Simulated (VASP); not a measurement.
Set up this calculation in VASP 6.6.1, as the native input.

- Task: relaxation of the atoms
- Functional: LDA
- Potentials or basis: VASP PAW LDA potentials, release 64 (Ga_d, As)
- Cutoff: 450 eV
- k mesh: 9 × 9 × 9
- Occupations: gaussian, width 0.01 eV
- Spin: no spin polarisation
- Dipole correction: no
- Further INCAR settings: ALGO = Normal; EDIFF = 1e-07; IBRION = 2; EDIFFG = -0.002; NSW = 60

The structure of GaAs lies in POSCAR:

```
GaAs
1.0
    0.0438397220      2.8353914156      2.8353914156
    2.8353914156      0.0438397220      2.8353914156
    2.8353914156      2.8353914156      0.0438397220
Ga As
1 1
Direct
    0.0009826302      0.0009826302      0.0009826302
    0.2490173698      0.2490173698      0.2490173698
```

This cell differs from its parent crystal: strained cell.

These files were run (other wordings do the same):

INCAR

```
SYSTEM = GaAs
PREC     = Accurate       ! precision mode
ENCUT    = 450            ! plane-wave cutoff, eV
EDIFF    = 1E-7           ! SCF threshold, eV
ISMEAR   = 0              ! smearing method
SIGMA    = 0.01           ! smearing width, eV
LREAL    = .FALSE.        ! projectors in reciprocal space
LASPH    = .TRUE.         ! aspherical terms in the spheres
NELM     = 120            ! most SCF steps
ALGO     = Normal         ! electronic algorithm
ISIF     = 2              ! what is computed and relaxed
LWAVE    = .FALSE.        ! write WAVECAR
LCHARG   = .FALSE.        ! write CHGCAR
GGA      = CA             ! functional
IBRION   = 2              ! ionic algorithm
NSW      = 60             ! ionic steps
EDIFFG   = -0.002         ! ionic threshold
GGA_COMPAT= .FALSE.      
NELMIN   = 4
```

KPOINTS

```
regular mesh
0
G
  9 9 9
  0 0 0
```

Potentials or basis: VASP PAW LDA potentials, release 64 (Ga_d, As).

The run is started by

```bash
$ cat potpaw_LDA.64/Ga_d/POTCAR potpaw_LDA.64/As/POTCAR > POTCAR
$ mpirun -np 1 vasp_std > vasp.out
```

Results of the run:

```yaml
Energy_gained_by_relaxing: 0.0 meV/atom
Ionic_steps: 2
Pressure_after_relaxing: -0.7 GPa
Band_gap_on_the_k_mesh: 0.36 eV
```

Caveat: the cell differs from its parent crystal (strained cell); semilocal functionals underestimate gaps, and a narrow one can read as zero.

Wall time 48 s on 1 thread of Oxide Virtual Turin-like Processor (shared host), peak memory 0.14 GiB.
